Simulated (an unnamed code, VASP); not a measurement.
CoO in VASP and in the unnamed code

```xyz
2
Lattice="1.6336 0.9432 2.6168 -1.6336 0.9432 2.6168 0.0000 -1.8864 2.6168" Properties=species:S:1:pos:R:3 pbc="T T T"
Co    0.0000    0.0000    7.8424
O     0.0000    0.0000    5.8958
```

Alike in both runs: task single point; functional PBE; k mesh 10 × 10 × 10; occupations fermi-dirac, width 0.05 eV; collinear spin.

```csv
,VASP,unnamed code
version,VASP 6.6.1,unnamed code
potentials or method,"VASP PAW PBE potentials, release 64 (Co_sv, O)",unnamed-code PAW
plane-wave cutoff (eV),700,420
valence electrons in the cell,23,23
```

The unnamed code gave:

```
gap on the k mesh at the Fermi level (eV)                     : none
pressure (GPa)                                                : -6.5
traceless stress, the component that is largest in VASP (GPa) : 2.88
rms of the force components (eV/Å)                            : 0.115
net moment per atom (μB)                                      : 1.45
size of the moment on the site where the two differ most (μB) : 2.33
```

Problem. What did VASP give for the same quantities?

Solution. gap on the k mesh at the Fermi level (eV): none; pressure (GPa): -7.1; traceless stress, the component that is largest in VASP (GPa): 2.89; rms of the force components (eV/Å): 0.116; net moment per atom (μB): 1.45; size of the moment on the site where the two differ most (μB): 2.43.

Site moments also hang on the region over which each program counts them. Atom by atom the forces differ by 0.001 eV/Å (rms over components). A gap of «none» marks a metal or a gap that the smearing closes.

Cost of the runs:

|  | VASP | unnamed code |
| --- | --- | --- |
| wall time | not given | 11 s |
| run on | 1 core | 2 threads |
| processor | Intel Xeon 6975P-C (Granite Rapids) | Arm Neoverse V1 |
| launch command | `mpirun -np 1 vasp_std > vasp.out` | `dft run input.yaml --threads 2 --pin off --max-ram 5632MiB --backend cpu --events-out ev --progress --plain --runs-dir out` |

Each time is that of a single run on a host shared with other jobs, which can slow it. A time includes anything else that the run computed. The unnamed code was a development build. These times show the scale of the cost.
